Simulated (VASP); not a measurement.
# GaAs2 (P-3m1) in VASP: a series of runs

Runs on GaAs2. Level: PBE. Tasks: single point, relaxation of cell and atoms.

Everything below comes from runs of VASP 6.6.1. Logs are shortened: lines on timing, memory, paths and dates and some standing lists are left out, and cuts for length are marked.

### 1 The cell of the first run

The structure is trigonal, space group P-3m1 (No. 164). The conventional cell has a = 3.959 Å, b = 3.959 Å, c = 11.060 Å, α = 90.00°, β = 90.00°, γ = 120.00°. Within 3.3 Å of Ga (site symmetry 3m) lie 4 As at 2.46 to 2.80 Å and 3 Ga at 2.96 Å. Within 3.4 Å of As (site symmetry 3m) lie 3 As at 2.61 Å. As (site symmetry 3m) has 4 Ga at 2.46 to 2.80 Å within 3.3 Å.

### 2 Single point, PBE

Contents of INCAR:

```
PREC = Accurate
ENCUT = 520
EDIFF = 1E-6
ISMEAR = 0
SIGMA = 0.2
LREAL = F
LASPH = T
NELM = 60
ALGO = Normal
ISIF = 2
LWAVE = F
LCHARG = T
GGA = PE
LELF = T
LVHAR = T
NBANDS = 32
```

Contents of KPOINTS:

```
regular mesh
0
Gamma
  5 5 2
```

Contents of POSCAR:

```
GaAs2
1.0
    3.9586824124      0.0000000000      0.0000000000
   -1.9793412062      3.4283195347      0.0000000000
    0.0000000000      0.0000000000     11.0598361866
Ga As
2 4
Direct
    0.3333333333      0.6666666667      0.0853152238
    0.6666666667      0.3333333333      0.9146847762
    0.6666666667      0.3333333333      0.5574403000
    0.3333333333      0.6666666667      0.4425597000
    0.6666666667      0.3333333333      0.1681060693
    0.3333333333      0.6666666667      0.8318939307
```

Potentials or basis: VASP PAW PBE potentials, release 64 (Ga_d, As).

The run is started by

```bash
cat potpaw_PBE.64/Ga_d/POTCAR potpaw_PBE.64/As/POTCAR > POTCAR
mpirun -np 1 vasp_std > vasp.out
```

OUTCAR:

```text
PREC = Accurate
   ENCUT = 520
   EDIFF = 1E-6
   ISMEAR = 0
   LREAL = F
   LASPH = T
   NELM = 60
   ISIF = 2
   GGA = PE

 ion  position               nearest neighbor table
   1  0.333  0.667  0.085-   5 2.46   5 2.46   5 2.46   6 2.80
   2  0.667  0.333  0.915-   6 2.46   6 2.46   6 2.46   5 2.80
   3  0.667  0.333  0.557-   4 2.61   4 2.61   4 2.61
   4  0.333  0.667  0.443-   3 2.61   3 2.61   3 2.61
   5  0.667  0.333  0.168-   1 2.46   1 2.46   1 2.46   2 2.80
   6  0.333  0.667  0.832-   2 2.46   2 2.46   2 2.46   1 2.80

  LATTYP: Found a hexagonal cell.
 ALAT       =     3.9586824124
 C/A-ratio  =     2.7938174964

  Lattice vectors:

 A1 = (   3.9586824124,   0.0000000000,   0.0000000000)
 A2 = (  -1.9793412062,   3.4283195347,   0.0000000000)
 A3 = (   0.0000000000,   0.0000000000,  11.0598361866)

Analysis of symmetry for initial positions (statically):
=====================================================================
 Subroutine PRICEL returns:
 Original cell was already a primitive cell.

 Routine SETGRP: Setting up the symmetry group for a
 hexagonal supercell.

 Subroutine GETGRP returns: Found 12 space group operations
 (whereof 12 operations were pure point group operations)
 out of a pool of 24 trial point group operations.

The static configuration has the point symmetry D_3d.

Analysis of symmetry for dynamics (positions and initial velocities):
=====================================================================
 Subroutine PRICEL returns:
 Original cell was already a primitive cell.

 Routine SETGRP: Setting up the symmetry group for a
 hexagonal supercell.

 Subroutine GETGRP returns: Found 12 space group operations
 (whereof 12 operations were pure point group operations)
 out of a pool of 24 trial point group operations.

The dynamic configuration has the point symmetry D_3d.

 Subroutine INISYM returns: Found 12 space group operations
 (whereof 12 operations are pure point group operations),
 and found     1 'primitive' translations

----------------------------------------------------------------------------------------

                                     Primitive cell

  volume of cell :     150.1000

  direct lattice vectors                    reciprocal lattice vectors
     3.958682412  0.000000000  0.000000000     0.252609302  0.145844048  0.000000000
    -1.979341206  3.428319535  0.000000000     0.000000000  0.291688097  0.000000000
     0.000000000  0.000000000 11.059836187     0.000000000  0.000000000  0.090417252

  length of vectors
     3.958682412  3.958682412 11.059836187     0.291688097  0.291688097  0.090417252

  position of ions in fractional coordinates (direct lattice)
     0.333333333  0.666666667  0.085315224
     0.666666667  0.333333333  0.914684776
     0.666666667  0.333333333  0.557440300
     0.333333333  0.666666667  0.442559700
     0.666666667  0.333333333  0.168106069
     0.333333333  0.666666667  0.831893931

  ion indices of the primitive-cell ions
   primitive index   ion index
                 1           1
                 2           2
                 3           3
                 4           4
                 5           5
                 6           6

----------------------------------------------------------------------------------------

 KPOINTS: regular mesh

Automatic generation of k-mesh.
 Grid dimensions read from file:
 generate k-points for:    5    5    2

 Generating k-lattice:

  Cartesian coordinates                     Fractional coordinates (reciprocal lattice)
     0.050521860  0.029168810  0.000000000     0.200000000  0.000000000  0.000000000
     0.000000000  0.058337619  0.000000000     0.000000000  0.200000000  0.000000000
     0.000000000  0.000000000  0.045208626     0.000000000  0.000000000  0.500000000

  Length of vectors
     0.058337619  0.058337619  0.045208626

  Shift w.r.t. Gamma in fractional coordinates (k-lattice)
     0.000000000  0.000000000  0.000000000

 Subroutine IBZKPT returns following result:
 ===========================================

 Found     10 irreducible k-points:

 Following reciprocal coordinates:
            Coordinates               Weight
  0.000000  0.000000  0.000000      1.000000
  0.200000  0.000000  0.000000      6.000000
  0.400000 -0.000000  0.000000      6.000000
  0.200000  0.200000  0.000000      6.000000
  0.400000  0.200000  0.000000      6.000000
  0.000000  0.000000  0.500000      1.000000
  0.200000  0.000000  0.500000      6.000000
  0.400000 -0.000000  0.500000      6.000000
  0.200000  0.200000  0.500000      6.000000
  0.400000  0.200000  0.500000      6.000000
   k-points           NKPTS =     10   k-points in BZ     NKDIM =     10   number of bands    NBANDS=     32
   number of dos      NEDOS =    301   number of ions     NIONS =      6
   total plane-waves  NPLWV =  75600
   dimension x,y,z NGX =    30 NGY =   30 NGZ =   84
   dimension x,y,z NGXF=    60 NGYF=   60 NGZF=  168
   ions per type =               2   4
   NGX,Y,Z   is equivalent  to a cutoff of  12.60, 12.60, 12.63 a.u.
   NGXF,Y,Z  is equivalent  to a cutoff of  25.20, 25.20, 25.25 a.u.
 SYSTEM =  unknown system
   PREC   = accura    normal or accurate (medium, high low for compatibility)
   ISTART =      0    job   : 0-new  1-cont  2-samecut
   ICHARG =      2    charge: 1-file 2-atom 10-const
   ISPIN  =      1    spin polarized calculation?
   LNONCOLLINEAR =      F non collinear calculations
   LSORBIT =      F    spin-orbit coupling
   LASPH  =      T    aspherical Exc in radial PAW
   ENCUT  =  520.0 eV  38.22 Ry    6.18 a.u.   7.36  7.36 20.56*2*pi/ulx,y,z
   NELM   =     60;   NELMIN=  2; NELMDL= -5     # of ELM steps
   EDIFF  = 0.1E-05   stopping-criterion for ELM
   LREAL  =      F    real-space projection
   EDIFFG = 0.1E-04   stopping-criterion for IOM
   NSW    =      0    number of steps for IOM
   IBRION =     -1    ionic relax: 0-MD 1-quasi-New 2-CG
   NFREE  =      0    steps in history (QN), initial steepest desc. (CG)
   ISIF   =      2    stress and relaxation
   ISYM   =      2    0-nonsym 1-usesym 2-fastsym
   POTIM  = 0.5000    time-step for ionic-motion
   TEBEG  =    0.0;   TEEND  =   0.0 temperature during run
   PSTRESS=    0.0 pullay stress
   NELECT =      46.0000    total number of electrons
   NUPDOWN=      -1.0000    fix difference up-down
   EMIN   =  10.00;   EMAX   =-10.00  energy-range for DOS
   EFERMI =   0.00;   METHOD = LEGACY
   ISMEAR =     0;   SIGMA  =   0.20  broadening in eV -4-tet -1-fermi 0-gaus
   EFERMI_NEDOS =   21; number of points for ismear=-14 and -15
   IALGO  =     38    algorithm
   IMIX   =      4    mixing-type and parameters
     AMIX     =   0.40;   BMIX     =  1.00
     AMIX_MAG =   1.60;   BMIX_MAG =  1.00
  volume/ion in A,a.u.               =      25.02       168.82
  Fermi-wavevector in a.u.,A,eV,Ry     =   1.103741  2.085768 16.575222  1.218244
  Thomas-Fermi vector in A             =   2.240204
   LORBIT       =      0    0 simple, 1 ext, 2 COOP (PROOUT), +10 PAW based schemes
   GGA     = PE    functional components
   LHFCALC =     F    Hartree Fock is set to
   AEXX    =    0.0000 exact exchange contribution
   IVDW    =     0    specifies the selected vdW correction
   LEPSILON=     F    determine dielectric tensor
   LRPA    =     F    only Hartree local field effects (RPA)
 non-spin polarized calculation
 Gauss-broadening in eV      SIGMA  =   0.20
  energy-cutoff  :      520.00
  volume of cell :      150.10
 maximum number of plane-waves:      4103
 NGX is ok and might be reduce to    30

 number of electron      46.0000019 magnetization

 Free energy of the ion-electron system (eV)
  ---------------------------------------------------
  ext. energy  EPLUGINS =         0.00000000
  ---------------------------------------------------
  free energy    TOTEN  =       -24.62742250 eV

  energy without entropy =      -24.61036170  energy(sigma->0) =      -24.61889210

 E-fermi :   3.3663     XC(G=0):  -9.1479

 val. band max:        3.2981392102   @ k =   0.0000   0.0000   0.5000
 cond. band min:       3.8101669840   @ k =   0.4000  -0.0000   0.0000
 fundamental gap:      0.5120277737
 Fermi energy:         3.3662707512

 k-point     1 :       0.0000    0.0000    0.0000
  band No.  band energies     occupation
      1     -11.7836      2.00000
      2     -11.7031      2.00000
      3     -11.7031      2.00000
      4     -11.7016      2.00000
      5     -11.7016      2.00000
      6     -11.6134      2.00000
[... 24 lines left out ...]
     31       7.3791      0.00000
     32       7.7082      0.00000

 k-point     2 :       0.2000    0.0000    0.0000
  band No.  band energies     occupation
      1     -11.7810      2.00000
      2     -11.7216      2.00000
      3     -11.6988      2.00000
      4     -11.6922      2.00000
      5     -11.6855      2.00000
      6     -11.6197      2.00000
[... 24 lines left out ...]
     31       8.1947      0.00000
     32       8.2627      0.00000

 k-point     3 :       0.4000   -0.0000    0.0000
  band No.  band energies     occupation
      1     -11.8015      2.00000
      2     -11.7193      2.00000
      3     -11.6988      2.00000
      4     -11.6761      2.00000
      5     -11.6472      2.00000
      6     -11.6168      2.00000
[... 24 lines left out ...]
     31       8.4282      0.00000
     32       9.7365      0.00000

 k-point     4 :       0.2000    0.2000    0.0000
  band No.  band energies     occupation
      1     -11.7786      2.00000
      2     -11.7451      2.00000
      3     -11.6994      2.00000
      4     -11.6797      2.00000
      5     -11.6449      2.00000
      6     -11.6256      2.00000
[... 24 lines left out ...]
     31       8.0994      0.00000
     32       8.6104      0.00000

 k-point     5 :       0.4000    0.2000    0.0000
  band No.  band energies     occupation
      1     -11.7850      2.00000
      2     -11.7402      2.00000
      3     -11.7073      2.00000
      4     -11.6589      2.00000
      5     -11.6371      2.00000
      6     -11.6260      2.00000
[... 24 lines left out ...]
     31       8.6026      0.00000
     32      10.0092      0.00000

 k-point     6 :       0.0000    0.0000    0.5000
  band No.  band energies     occupation
      1     -11.7836      2.00000
      2     -11.7030      2.00000
      3     -11.7030      2.00000
      4     -11.7016      2.00000
      5     -11.7016      2.00000
      6     -11.6134      2.00000
[... 24 lines left out ...]
     31       7.3636      0.00000
     32       7.7055      0.00000

 k-point     7 :       0.2000    0.0000    0.5000
  band No.  band energies     occupation
      1     -11.7810      2.00000
      2     -11.7215      2.00000
      3     -11.6988      2.00000
      4     -11.6922      2.00000
      5     -11.6855      2.00000
      6     -11.6197      2.00000
[... 24 lines left out ...]
     31       8.2450      0.00000
     32       8.2462      0.00000

 k-point     8 :       0.4000   -0.0000    0.5000
  band No.  band energies     occupation
      1     -11.8015      2.00000
      2     -11.7193      2.00000
      3     -11.6988      2.00000
      4     -11.6761      2.00000
      5     -11.6472      2.00000
      6     -11.6168      2.00000
[... 24 lines left out ...]
     31       8.6383      0.00000
     32      10.2081      0.00000

 k-point     9 :       0.2000    0.2000    0.5000
  band No.  band energies     occupation
      1     -11.7786      2.00000
      2     -11.7451      2.00000
      3     -11.6994      2.00000
      4     -11.6797      2.00000
      5     -11.6449      2.00000
      6     -11.6256      2.00000
[... 24 lines left out ...]
     31       8.1932      0.00000
     32       8.7019      0.00000

 k-point    10 :       0.4000    0.2000    0.5000
  band No.  band energies     occupation
      1     -11.7850      2.00000
      2     -11.7402      2.00000
      3     -11.7073      2.00000
      4     -11.6589      2.00000
      5     -11.6371      2.00000
      6     -11.6260      2.00000
[... 24 lines left out ...]
     31       8.4719      0.00000
     32       9.8965      0.00000

------------------------ aborting loop because EDIFF is reached ----------------------------------------

  FORCE on cell =-STRESS in cart. coord.  units (eV):
  Direction    XX          YY          ZZ          XY          YZ          ZX
  --------------------------------------------------------------------------------------
  -------------------------------------------------------------------------------------
  Total        0.2429656      0.2429656      0.2726919      0.0000000     -0.0000000      0.0000000
  in kB        2.5934310      2.5934310      2.9107317      0.0000000     -0.0000000      0.0000000
  external PRESSURE =       2.6991979 kB  Pullay stress =       0.0000000 kB

 VOLUME and BASIS-vectors are now :
 -----------------------------------------------------------------------------
  energy-cutoff  :      520.00
  volume of cell :      150.10
      direct lattice vectors                 reciprocal lattice vectors
     3.958682412  0.000000000  0.000000000     0.252609302  0.145844048  0.000000000
    -1.979341206  3.428319535  0.000000000     0.000000000  0.291688097  0.000000000
     0.000000000  0.000000000 11.059836187     0.000000000  0.000000000  0.090417252

 POSITION                                       TOTAL-FORCE (eV/Angst)
 -----------------------------------------------------------------------------------
     -0.00000      2.28555      0.94357        -0.000000      0.000000      0.016818
      1.97934      1.14277     10.11626         0.000000     -0.000000     -0.016818
      1.97934      1.14277      6.16520        -0.000000      0.000000      0.038349
     -0.00000      2.28555      4.89464        -0.000000      0.000000     -0.038349
      1.97934      1.14277      1.85923         0.000000     -0.000000      0.017271
     -0.00000      2.28555      9.20061        -0.000000      0.000000     -0.017271
 -----------------------------------------------------------------------------------
    total drift:                                0.000000     -0.000000      0.000000

  FREE ENERGIE OF THE ION-ELECTRON SYSTEM (eV)
  ---------------------------------------------------
  free  energy   TOTEN  =       -24.6274225044 eV

  energy  without entropy=      -24.6103617028  energy(sigma->0) =      -24.61889210
```

Run time: 58 s. Hardware: 1 thread of Intel Xeon Platinum 8375C at 2.90GHz (Ice Lake), shared host; peak memory 0.28 GiB.

Results:

| Quantity | Value |
| --- | --- |
| Free energy | -24.6274 eV |
| Pressure | 0.3 GPa |
| Largest force | 0.038 eV/Å |
| Band gap on the k mesh | zero (bands 23 and 24 overlap by 0.02 eV) |

Forces in eV/Å, atoms in the order of the input:
```
Ga   0.000  0.000  0.017
Ga   0.000  0.000 -0.017
As   0.000  0.000  0.038
As   0.000  0.000 -0.038
As   0.000  0.000  0.017
As   0.000  0.000 -0.017
```

Caveat: the k points lie up to 0.37 Å⁻¹ apart; semilocal functionals underestimate gaps, and a narrow one can read as zero; this functional lacks dispersion, which binds layers or chains, so the pressure and a relaxed spacing across them are unreliable.

### 3 Relaxation of cell and atoms, PBE

This run uses another cell than the first one, of 20.55 Å³/atom.

Contents of INCAR:

```
ALGO = Normal
EDIFF = 1E-6
EDIFFG = -0.08
ENCUT = 600
GGA = PE
IBRION = 2
ISIF = 3
ISMEAR = 0
LASPH = T
LCHARG = F
LREAL = F
LWAVE = F
NELM = 80
NSW = 36
PREC = Accurate
SIGMA = 0.2
```

Contents of KPOINTS:

```
k-points
0
Gamma
  5 5 2
```

Contents of POSCAR:

```
GaAs2
1.0
    4.0000000000      0.0000000000      0.0000000000
   -2.0000000000      3.4641016200      0.0000000000
    0.0000000000      0.0000000000      8.9000000000
Ga As
2 4
Direct
    0.3333333300      0.6666666700      0.1300000000
    0.6666666700      0.3333333300      0.8700000000
    0.6666666700      0.3333333300      0.5700000000
    0.3333333300      0.6666666700      0.4300000000
    0.6666666700      0.3333333300      0.1700000000
    0.3333333300      0.6666666700      0.8300000000
```

Potentials or basis: VASP PAW PBE potentials, release 64 (Ga_d, As).

The run is started by

```bash
cat potpaw_PBE.64/Ga_d/POTCAR potpaw_PBE.64/As/POTCAR > POTCAR
mpirun -np 1 vasp_std > vasp.out
```

Wall time 11 min (1 thread of Intel Xeon Platinum 8375C at 2.90GHz (Ice Lake), shared host); peak memory 0.28 GiB.

It converged, with:

| Item | Value |
| --- | --- |
| Free energy | -24.6199 eV |
| Relaxed volume | 24.74 Å³/atom |
| Relaxed cell | a = 3.957 Å, b = 3.957 Å, c = 10.950 Å, α = 90.00°, β = 90.00°, γ = 120.00° |
| Space group after relaxing (to 0.1 Å) | P-3m1 (No. 164) |
| Energy gained by relaxing | 237.2 meV/atom |
| Ionic steps | 24 |
| Pressure after relaxing | 0.2 GPa |
| Largest force after relaxing | 0.076 eV/Å |
| Band gap on the k mesh | zero (bands 23 and 24 overlap by 0.03 eV) |

Forces in eV/Å, atoms in the order of the input:
```
Ga   0.000  0.000  0.050
Ga   0.000  0.000 -0.050
As   0.000  0.000 -0.011
As   0.000  0.000  0.011
As   0.000  0.000 -0.076
As   0.000  0.000  0.076
```

Stress tensor (GPa, compression positive):
```
0.20 0.00 0.00
0.00 0.20 0.00
0.00 0.00 0.07
```

The path:
```tsv
step	energy change (eV)	largest force (eV/Å)	pressure (GPa)	volume (Å³)
1	0.0000	1.1383	11.98	123.32
2	-0.6881	0.6572	-3.37	152.82
3	-0.7606	0.7226	-0.70	144.54
4	-0.8892	0.4237	-0.15	144.35
5	-1.0007	0.5983	1.43	143.80
6	-1.0921	0.6287	0.66	146.97
7	-1.1934	0.5811	-1.19	155.27
8	-1.2514	0.3407	-0.78	153.30
9	-1.2600	0.3504	-0.63	152.36
10	-1.3196	0.3763	0.01	149.28
11	-1.3683	0.3575	1.75	143.34
12	-1.3904	0.2123	1.10	144.13
13	-1.3924	0.1786	0.85	144.47
14	-1.4020	0.1386	0.34	145.77
15	-1.4046	0.1283	-0.57	148.19
16	-1.4058	0.1274	-0.27	147.33
17	-1.4090	0.1225	-0.11	147.19
18	-1.4112	0.1168	0.14	146.96
19	-1.4137	0.1017	0.11	147.27
20	-1.4190	0.1346	-0.14	148.21
21	-1.4172	0.2027	-0.52	150.08
22	-1.4203	0.1599	-0.34	148.93
23	-1.4220	0.1260	-0.12	148.73
24	-1.4230	0.0764	0.16	148.45
```

Final structure:
```yaml
crystal:
  lattice:
    - [3.95658, 0.00000, 0.00000]
    - [-1.97829, 3.42650, 0.00000]
    - [0.00000, 0.00000, 10.94969]
  atoms:
    - { symbol: Ga, position: [0.33333, 0.66667, 0.08573] }
    - { symbol: Ga, position: [0.66667, 0.33333, 0.91427] }
    - { symbol: As, position: [0.66667, 0.33333, 0.55828] }
    - { symbol: As, position: [0.33333, 0.66667, 0.44172] }
    - { symbol: As, position: [0.66667, 0.33333, 0.17109] }
    - { symbol: As, position: [0.33333, 0.66667, 0.82891] }
```

Levels at points of the mesh, in eV from the Fermi level:
| k point | band 20 | band 21 | band 22 | band 23 | band 24 | band 25 | band 26 | band 27 |
| --- | --- | --- | --- | --- | --- | --- | --- | --- |
| (0.00, 0.00, 0.00) | -0.98 | -0.49 | -0.25 | -0.09 | -0.09 | 0.82 | 2.04 | 2.04 |
| (0.00, 0.00, 0.50) | -1.02 | -0.42 | -0.28 | -0.06 | -0.06 | 1.05 | 1.91 | 2.04 |

Caveat: the k points lie up to 0.37 Å⁻¹ apart in the final cell; the volume moved by over 15 % at a fixed basis, so the end points are rough; semilocal functionals underestimate gaps, and a narrow one can read as zero; this functional lacks dispersion, which binds layers or chains, so the pressure and a relaxed spacing across them are unreliable; the relaxation stopped at a loose force limit of 0.08 eV/Å, so its end isn't a converged minimum.

(Continued in part 2 of 2.)

The gap in the log of VASP goes by the Fermi energy; the results here count the filled bands.